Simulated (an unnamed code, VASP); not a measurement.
## One calculation of Rb, two programs

The input INCAR:

```
SYSTEM = Rb
ALGO = Fast
EDIFF = 1E-6
ENCUT = 520
GGA = PS
ISIF = 2
ISMEAR = 0
LASPH = .True.
LCHARG = .False.
LREAL = .False.
LWAVE = .False.
NBANDS = 10
NELM = 80
PREC = Accurate
SIGMA = 0.15
```

Contents of KPOINTS:

```
k-points
0
Gamma
  14 14 14
  0 0 0
```

Contents of POSCAR:

```
Rb
1.0
   -2.7607340199      2.7607340199      2.8987707209
    2.7607340199     -2.7607340199      2.8987707209
    2.7607340199      2.7607340199     -2.8987707209
Rb
1
Direct
    0.0000000000      0.0000000000      0.0000000000
```

Input for the unnamed code:

```yaml
crystal:
  lattice:
    - [-2.7607340199, 2.7607340199, 2.8987707209]
    - [2.7607340199, -2.7607340199, 2.8987707209]
    - [2.7607340199, 2.7607340199, -2.8987707209]
  atoms:
    - { symbol: Rb, position: [0.0, 0.0, 0.0] }
basis:
  ecutwfc: 420
kpoints:
  mp_grid: { grid: [14, 14, 14] }
hamiltonian:
  xc: pbesol
scf:
  occupations: { method: gaussian, width: 0.15 }
output:
  forces: true
  stress: true
  eigenvalues: true
  write_density: true
  write_potential: true
  elf: true
  volumetric_format: npy
```

Alike in both runs: task single point; functional PBEsol; k mesh 14 × 14 × 14; occupations gaussian, width 0.15 eV; no spin polarisation.

```csv
,VASP,unnamed code
version,VASP 6.6.1,unnamed code
potentials or method,"VASP PAW PBE potentials, release 64 (Rb_sv)","scalar-relativistic, plane waves, PAW"
plane-wave cutoff (eV),520,420
valence electrons in the cell,9,9
```

|  | VASP | unnamed code | unnamed code less VASP |
| --- | --- | --- | --- |
| gap on the k mesh at the Fermi level (eV) | none | none | - |
| pressure (GPa) | -0.1 | -0.1 | 0.00 |

VASP's potentials were made for PBE, not for PBEsol. A gap of «none» marks a metal or a gap that the smearing closes. With one functional, cell and mesh, what is left measures potentials, basis and numerics.

How long it took:

- unnamed code: 17 s of wall time on 1 thread of an Arm Neoverse V1, started by `dft run input.yaml --threads 1 --pin off --max-ram 2560MiB --backend cpu --events-out ev --progress --plain --runs-dir out`.

Each time is that of a single run on a host shared with other jobs, which can slow it. A run may also have computed things that aren't shown. The unnamed code was a development build. These times show the scale of the cost.
